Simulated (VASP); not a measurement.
Crystal: SnGe2.

```
CELL_PARAMETERS angstrom
4.13506 0.00000 0.00000
0.00000 4.13506 0.00000
0.00000 0.00000 4.31090
ATOMIC_POSITIONS crystal
Sn 0.50000 0.50000 0.00000
Ge 0.00000 0.50000 0.50000
Ge 0.50000 0.00000 0.50000
```

The cell was generated, and may not be a known phase.

```yaml
Program: VASP 6.6.1
Task: relaxation of cell and atoms
Functional: PBE
Potentials_or_basis: VASP PAW PBE potentials, release 64 (Sn_d, Ge_d)
Cutoff: 600 eV
k_mesh: 12 × 12 × 12
Occupations: gaussian, width 0.1 eV
Spin: no spin polarisation
```

At the start: pressure 0.4 GPa; volume 24.57 Å³/atom.

How do energy, volume and symmetry change on relaxing?

Over 20 steps the energy falls by 30.7 meV/atom and the volume is 24.25 Å³/atom (-1.3 %); space group P4/mmm (No. 123, to 0.1 Å) before and after.

Step by step:
```csv
step,energy change (eV),largest force (eV/Å),pressure (GPa),volume (Å³)
1,0.0000,0.0000,0.44,73.71
2,-0.0173,0.0000,-0.24,74.43
3,-0.0370,0.0000,-1.44,75.85
4,-0.0508,0.0000,-1.06,75.12
5,-0.0743,0.0000,0.01,73.33
6,-0.0680,0.0000,2.60,69.61
7,-0.0810,0.0000,0.81,71.88
8,-0.0809,0.0000,1.02,71.57
9,-0.0885,0.0000,0.73,71.82
10,-0.0476,0.0000,0.70,72.29
11,-0.0908,0.0000,0.53,71.93
12,-0.0908,0.0000,0.56,71.95
13,-0.0908,0.0000,0.60,71.94
14,-0.0921,0.0000,-0.02,72.79
15,-0.0921,0.0000,0.16,72.64
16,-0.0921,0.0000,0.00,72.70
17,-0.0921,0.0000,0.10,72.67
18,-0.0921,0.0000,0.04,72.69
19,-0.0922,0.0000,0.01,72.72
20,-0.0922,0.0000,0.00,72.74
```

Final structure:
```cif
data_structure
_symmetry_space_group_name_H-M 'P 1'
_symmetry_Int_Tables_number 1
_cell_length_a 3.8464
_cell_length_b 3.8464
_cell_length_c 4.9168
_cell_angle_alpha 90.000
_cell_angle_beta 90.000
_cell_angle_gamma 90.000
_cell_volume 72.74
loop_
_atom_site_label
_atom_site_type_symbol
_atom_site_fract_x
_atom_site_fract_y
_atom_site_fract_z
_atom_site_occupancy
Sn1 Sn 0.50000 0.50000 0.00000 1
Ge1 Ge 0.00000 0.50000 0.50000 1
Ge2 Ge 0.50000 0.00000 0.50000 1
```

Timing: the PBE cell relaxation behind this (3 atoms in its input) needed 48 min on one MPI rank of Intel Xeon Platinum 8488C (Sapphire Rapids). The command was `mpirun -np 1 vasp_std > vasp.out`. The host was shared with other jobs, which can slow a run.
